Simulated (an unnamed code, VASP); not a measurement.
# One calculation of ZrS2, two programs

The input INCAR:

```
PREC = Accurate ; ENCUT = 500
EDIFF = 1E-6 ; ISMEAR = 0
SIGMA = 0.05 ; LREAL = F
LASPH = T ; NELM = 120
ALGO = Normal ; ISIF = 2
LWAVE = F ; LCHARG = T
GGA = PE ; LELF = T
LVHAR = T ; NBANDS = 19
GGA_COMPAT = F
```

File KPOINTS:

```
regular mesh
0
Gamma
  10 10 6
```

The input POSCAR:

```
ZrS2
1.0
    3.6851820820      0.0000000000      0.0000000000
   -1.8425910410      3.1914613006      0.0319146130
    0.0000000000      0.0675780464      6.7578046356
Zr S
1 2
Direct
    0.0000000000      0.0000000000      0.0000000000
    0.3333333333      0.6666666667      0.2143236176
    0.6666666667      0.3333333333      0.7856763824
```

Input for the unnamed code:

```yaml
crystal:
  lattice:
    - [3.685182082, 0.0, 0.0]
    - [-1.842591041, 3.1914613006, 0.031914613]
    - [0.0, 0.0675780464, 6.7578046356]
  atoms:
    - { symbol: Zr, position: [0.0, 0.0, 0.0] }
    - { symbol: S, position: [0.3333333333, 0.6666666667, 0.2143236176] }
    - { symbol: S, position: [0.6666666667, 0.3333333333, 0.7856763824] }
basis:
  ecutwfc: 420
  ecutrho_ratio: 4
kpoints:
  mp_grid: { grid: [10, 10, 6] }
hamiltonian:
  xc: pbe
scf:
  occupations: { method: gaussian, width: 0.05 }
output:
  forces: true
  stress: true
  eigenvalues: true
```

Change from the starting cell: strain e4 = +0.02, atoms carried along.

Alike in both runs: task single point; functional PBE; k mesh 10 × 10 × 6; occupations gaussian, width 0.05 eV; no spin polarisation.

```csv
,VASP,unnamed code
version,VASP 6.6.1,unnamed code
potentials or method,"VASP PAW PBE potentials, release 64 (Zr_sv, S)","scalar-relativistic, plane waves, PAW"
plane-wave cutoff (eV),500,420
valence electrons in the cell,24,24
```

|  | VASP | unnamed code | unnamed code less VASP |
| --- | --- | --- | --- |
| gap on the k mesh at the Fermi level (eV) | 1.10 | 1.10 | +0.002 |
| least direct gap on the mesh (eV) | 1.65 | 1.65 | -0.005 |
| pressure (GPa) | 0.0 | 0.0 | +0.04 |
| traceless stress, the component that is largest in VASP (GPa) | -1.16 | -1.15 | +0.002 |
| rms of the force components (eV/Å) | 0.093 | 0.092 | -0.0005 |

Atom by atom the forces differ by 0.004 eV/Å (rms over components).

Run times:

- unnamed code: 4.3 s of wall time on 2 threads of an Arm Neoverse V2, started by `dft run input.yaml --threads 2 --pin off --max-ram 2662MiB --backend cpu --events-out ev --progress --plain --runs-dir out`.

Each time is that of a single run on a shared host, so it is rough. A run may also have computed things that aren't shown. The unnamed code was a development build. These times show the scale of the cost.
